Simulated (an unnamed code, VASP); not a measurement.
# PbO2: VASP beside the unnamed code

```
Pb O
1.0
     4.99496    0.00000    0.00000
     0.00000    4.99496    0.00000
     0.00000    0.00000    3.40900
Pb O
2 4
Cartesian
  0.0000 0.0000 0.0000
  2.4975 2.4975 1.7045
  1.5356 1.5356 0.0000
  0.9619 4.0331 1.7045
  4.0331 0.9619 1.7045
  3.4594 3.4594 0.0000
```

Alike in both runs: task single point; functional PBEsol; k mesh 4 × 4 × 6; occupations gaussian, width 0.1 eV; no spin polarisation.

|  | VASP | unnamed code |
| --- | --- | --- |
| version | VASP 6.6.1 | unnamed code |
| potentials or method | VASP PAW PBE potentials, release 64 (Pb_d, O) | scalar-relativistic, plane waves, PAW |
| plane-wave cutoff (eV) | 520 | 420 |
| valence electrons in the cell | 52 | 52 |

|  | VASP | unnamed code | unnamed code less VASP |
| --- | --- | --- | --- |
| gap on the k mesh at the Fermi level (eV) | 0.18 | 0.18 | -0.001 |
| least direct gap on the mesh (eV) | 0.69 | 0.68 | -0.006 |
| pressure (GPa) | 0.4 | 0.2 | -0.20 |
| traceless stress, the component that is largest in VASP (GPa) | 0.19 | 0.08 | -0.108 |
| rms of the force components (eV/Å) | 0.003 | 0.008 | +0.0043 |

VASP's potentials were made for PBE, not for PBEsol, and the unnamed code warns of the same on its side. Atom by atom the forces differ by 0.004 eV/Å (rms over components).

Neither program's run includes spin-orbit coupling.

Run times:

|  | VASP | unnamed code |
| --- | --- | --- |
| wall time | not given | 1.2 s |
| run on | 1 core | 4 threads |
| processor | Intel Xeon 6975P-C (Granite Rapids) | Intel Xeon 6975P-C (Granite Rapids) |
| launch command | `mpirun -np 1 vasp_std > vasp.out` | `dft run input.yaml --threads 4 --pin off --max-ram 10240MiB --backend cpu --events-out ev --progress --plain --runs-dir out` |

Each run was timed once on a shared host, so it is rough. A time includes anything else that the run computed. The unnamed code was a development build. These times show the scale of the cost.
